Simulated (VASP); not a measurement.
Write the native input for VASP 6.6.1 that does the following.

| Item | Value |
| --- | --- |
| Task | single point |
| Functional | PBEsol |
| Potentials or basis | VASP PAW PBE potentials, release 64 (Mo_sv, Pt) |
| Cutoff | 520 eV |
| k mesh | 8 × 8 × 1 |
| Occupations | fermi-dirac, width 0.05 eV |
| Spin | no spin polarisation |
| Dipole correction | yes |
| Further INCAR settings | ALGO = Normal; EDIFF = 1e-06; NBANDS = 19 |

The structure of MoPt lies in POSCAR:

```
MoPt
1.0
    3.5513000000      0.0000000000      0.0000000000
    0.0000000000      3.5513000000      0.0000000000
    0.0000000000      0.0000000000     23.8000000000
Mo Pt
1 1
Direct
    0.5000000000      0.5000000000      0.2941200000
    0.0000000000      0.0000000000      0.2941200000
```

The input as run:

INCAR

```
PREC     = Accurate       # precision mode
ENCUT    = 520            # plane-wave cutoff, eV
EDIFF    = 1E-6           # SCF threshold, eV
ISMEAR   = -1             # smearing method
SIGMA    = 0.05           # smearing width, eV
LREAL    = False          # projectors in reciprocal space
LASPH    = True           # aspherical terms in the spheres
NELM     = 60             # most SCF steps
ALGO     = Normal         # electronic algorithm
ISIF     = 2              # what is computed and relaxed
LWAVE    = False          # write WAVECAR
LCHARG   = True           # write CHGCAR
LDIPOL   = True         
IDIPOL   = 3            
DIPOL    = 0.5 0.5 0.294
GGA      = PS             # functional
LELF     = True           # ELF
LVHAR    = True         
LVACPOTAV= True         
NBANDS   = 19             # bands
```

KPOINTS

```
Automatic mesh
0
Gamma
  8 8 1
```

Potentials or basis: VASP PAW PBE potentials, release 64 (Mo_sv, Pt).

Launch:

```bash
$ cat potpaw_PBE.64/Mo_sv/POTCAR potpaw_PBE.64/Pt/POTCAR > POTCAR
$ mpirun -np 1 vasp_std > vasp.out
```

Results of the run:

```yaml
Band_gap_on_the_k_mesh: zero (bands 12 and 13 overlap by 2.02 eV)
```

Caveat: spin-orbit coupling is left out, which moves the levels of the heavy elements.

It took 4.4 min on 1 thread of Intel Xeon 8259CL, with other jobs on the host, peak memory 0.42 GiB.
